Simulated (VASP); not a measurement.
Set up this calculation in VASP 6.6.1, as the native input.

* Task: single point
* Functional: PBE
* Potentials or basis: VASP PAW PBE potentials, release 64 (Ir)
* Cutoff: 400 eV
* k mesh: 18 × 18 × 18
* Occupations: gaussian, width 0.1 eV
* Spin: no spin polarisation
* Dipole correction: no
* k mesh for the DOS: 27 × 27 × 27
* Occupations for the DOS: tetrahedron
* Further INCAR settings: ALGO = Normal; EDIFF = 1e-06; NBANDS = 10

The system is Ir.

```
Ir
1.0
     0.00000    1.93528    1.93528
     1.93528    0.00000    1.93528
     1.93528    1.93528    0.00000
Ir
1
Direct
  0.00000 0.00000 0.00000
```

These files were run (other wordings do the same):

POSCAR

```
Ir
1.0
    0.0000000000      1.9352838191      1.9352838191
    1.9352838191      0.0000000000      1.9352838191
    1.9352838191      1.9352838191      0.0000000000
Ir
1
Direct
    0.0000000000      0.0000000000      0.0000000000
```

INCAR.step1

```
ALGO     = Normal         # electronic algorithm
EDIFF    = 1E-6           # SCF threshold, eV
ENCUT    = 400            # plane-wave cutoff, eV
GGA      = PE             # functional
GGA_COMPAT= False        
ISIF     = 2              # what is computed and relaxed
ISMEAR   = 0              # smearing method
LASPH    = True           # aspherical terms in the spheres
LCHARG   = True           # write CHGCAR
LMAXMIX  = 4              # l up to which the mixer works
LORBIT   = 11             # projections on sites
LREAL    = False          # projectors in reciprocal space
LWAVE    = False          # write WAVECAR
NBANDS   = 10             # bands
NEDOS    = 2001           # points of the DOS
NELM     = 120            # most SCF steps
PREC     = Accurate       # precision mode
SIGMA    = 0.1            # smearing width, eV
```

KPOINTS.step1

```
k-points
0
Gamma
  18 18 18
```

INCAR.step2

```
ALGO     = Normal         # electronic algorithm
EDIFF    = 1E-6           # SCF threshold, eV
ENCUT    = 400            # plane-wave cutoff, eV
GGA      = PE             # functional
GGA_COMPAT= False        
ICHARG   = 11             # starting density
ISIF     = 2              # what is computed and relaxed
ISMEAR   = -5             # smearing method
LASPH    = True           # aspherical terms in the spheres
LCHARG   = False          # write CHGCAR
LMAXMIX  = 4              # l up to which the mixer works
LORBIT   = 11             # projections on sites
LREAL    = False          # projectors in reciprocal space
LWAVE    = False          # write WAVECAR
NBANDS   = 10             # bands
NEDOS    = 2001           # points of the DOS
NELM     = 120            # most SCF steps
PREC     = Accurate       # precision mode
SIGMA    = 0.1            # smearing width, eV
```

KPOINTS.step2

```
k-points
0
Gamma
  27 27 27
```

Potentials or basis: VASP PAW PBE potentials, release 64 (Ir).

Command:

```bash
$ cat potpaw_PBE.64/Ir/POTCAR > POTCAR
$ cp INCAR.step1 INCAR
$ cp KPOINTS.step1 KPOINTS
$ mpirun -np 1 vasp_std > vasp.out
$ cp INCAR.step2 INCAR
$ cp KPOINTS.step2 KPOINTS
$ mpirun -np 1 vasp_std > vasp.out
```

Results of the run:

```yaml
Valence_electrons_inside_the_program's_atomic_spheres: Ir 8.31
```

It took 49 s on 1 thread of Intel Xeon 8481C, with other jobs on the host, peak memory 0.17 GiB.
